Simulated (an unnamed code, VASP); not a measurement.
# SrO: VASP beside the unnamed code

```
CELL_PARAMETERS angstrom
0.00000 2.53500 2.53500
2.53500 0.00000 2.53500
2.53500 2.53500 0.00000
ATOMIC_POSITIONS crystal
Sr 0.00000 0.00000 0.00000
O 0.50000 0.50000 0.50000
```

Change from the starting cell: hydrostatic strain -1.7%.

Alike in both runs: task single point; functional PBE; k mesh 8 × 8 × 8; occupations fermi-dirac, width 0.02 eV; no spin polarisation.

```csv
,VASP,unnamed code
version,VASP 6.6.1,unnamed code
potentials or method,"VASP PAW PBE potentials, release 64 (Sr_sv, O)","plane waves, PAW"
plane-wave cutoff (eV),520,420
valence electrons in the cell,16,16
```

```csv
,VASP,unnamed code,unnamed code less VASP
gap on the k mesh at the Fermi level (eV),3.24,3.29,+0.053
pressure (GPa),8.0,7.3,-0.72
```
